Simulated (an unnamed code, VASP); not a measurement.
**Sc5Al11N16: VASP beside the unnamed code**

```
Al Sc N
1.0
     6.48921   -0.01292   -0.00386
    -3.25580    5.64841    0.00899
    -0.00596    0.01259   10.18993
Al Sc N
11 5 16
Direct
  0.16681 0.33723 0.50581
  0.16387 0.82707 0.99987
  0.33326 0.66630 0.25522
  0.16279 0.82676 0.49979
  0.32907 0.66818 0.74383
  0.67034 0.33760 0.99601
  0.67221 0.33862 0.50449
  0.83241 0.17067 0.74349
  0.83258 0.66478 0.25061
  0.66713 0.83051 0.50335
  0.83821 0.66275 0.74748
  0.16565 0.34120 0.99183
  0.33507 0.16689 0.24805
  0.33421 0.16035 0.74219
  0.83191 0.16868 0.25397
  0.66468 0.83145 0.99140
  0.17538 0.35283 0.19590
  0.33393 0.16700 0.45960
  0.16031 0.34359 0.69400
  0.33946 0.15517 0.95093
  0.15698 0.81128 0.19027
  0.33442 0.66721 0.44532
  0.15466 0.81104 0.68392
  0.32403 0.68151 0.92825
  0.67862 0.35447 0.18349
  0.83281 0.16559 0.45862
  0.68639 0.34575 0.68856
  0.82022 0.17528 0.93145
  0.65766 0.81617 0.19858
  0.83254 0.66557 0.44113
  0.66808 0.83068 0.69421
  0.84433 0.65779 0.93439
```

Alike in both runs: functional PBE; k mesh 4 × 4 × 3; no spin polarisation.

The unnamed code relaxed the structure, and its values are those at the end. VASP's run is a single point on that final structure, the one shown.

```csv
,VASP,unnamed code
version,VASP 6.6.1,unnamed code
potentials or method,"VASP PAW PBE potentials, release 64 (Al, Sc_sv, N)","scalar-relativistic, plane waves, PAW"
plane-wave cutoff (eV),520,420
occupations,"gaussian, width 0.01 eV",fixed
valence electrons in the cell,168,168
```

|  | VASP | unnamed code | unnamed code less VASP |
| --- | --- | --- | --- |
| gap on the k mesh at the Fermi level (eV) | 3.48 | 3.48 | -0.006 |
| least direct gap on the mesh (eV) | 3.48 | 3.48 | -0.006 |
| pressure (GPa) | 2.0 | 1.8 | -0.17 |
| rms of the force components (eV/Å) | 0.026 | 0.001 | -0.0253 |

The unnamed code's warnings: stress scf threshold loose.

Run times:

|  | VASP | unnamed code |
| --- | --- | --- |
| wall time | not given | 280 s |
| run on | 1 core | 8 threads |
| processor | virtual AMD Turin | Arm Neoverse N1 |
| launch command | `mpirun -np 1 vasp_std > vasp.out` | `dft run input.yaml --threads 8 --pin off --max-ram 20480MiB --backend cpu --events-out ev --progress --plain --runs-dir out` |

Each time is that of a single run on a shared host, so it is rough. The unnamed code's time covers its whole relaxation, of 4 steps. The unnamed code was a development build.
